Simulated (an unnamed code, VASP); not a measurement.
**Bi2Te3: VASP beside the unnamed code**

```
Bi Te
1.0
     2.19002    1.26441   10.10449
    -2.19002    1.26441   10.10449
     0.00000   -2.52882   10.10449
Bi Te
2 3
Direct
  0.39982 0.39982 0.39982
  0.60018 0.60018 0.60018
  0.00000 0.00000 0.00000
  0.20992 0.20992 0.20992
  0.79008 0.79008 0.79008
```

Alike in both runs: functional PBEsol; k mesh 6 × 6 × 6; no spin polarisation.

The unnamed code relaxed the structure, and its values are those at the end. VASP's run is a single point on that final structure, the one shown.

|  | VASP | unnamed code |
| --- | --- | --- |
| version | VASP 6.6.1 | unnamed code |
| potentials or method | VASP PAW PBE potentials, release 64 (Bi_d, Te), cutoff 520 eV | plane waves, PAW |
| occupations | gaussian, width 0.01 eV | fixed |
| valence electrons in the cell | 48 | 78 |

```csv
,VASP,unnamed code,unnamed code less VASP
gap on the k mesh at the Fermi level (eV),0.21,0.22,+0.011
pressure (GPa),0.0,0.0,-0.01
rms of the force components (eV/Å),0.008,0.000,-0.0077
```

VASP's potentials were made for PBE, not for PBEsol. VASP's potentials hold 48 valence electrons a cell and the unnamed code's 78, so a difference there can come from the potentials and not from the codes.

Neither program's run includes spin-orbit coupling.
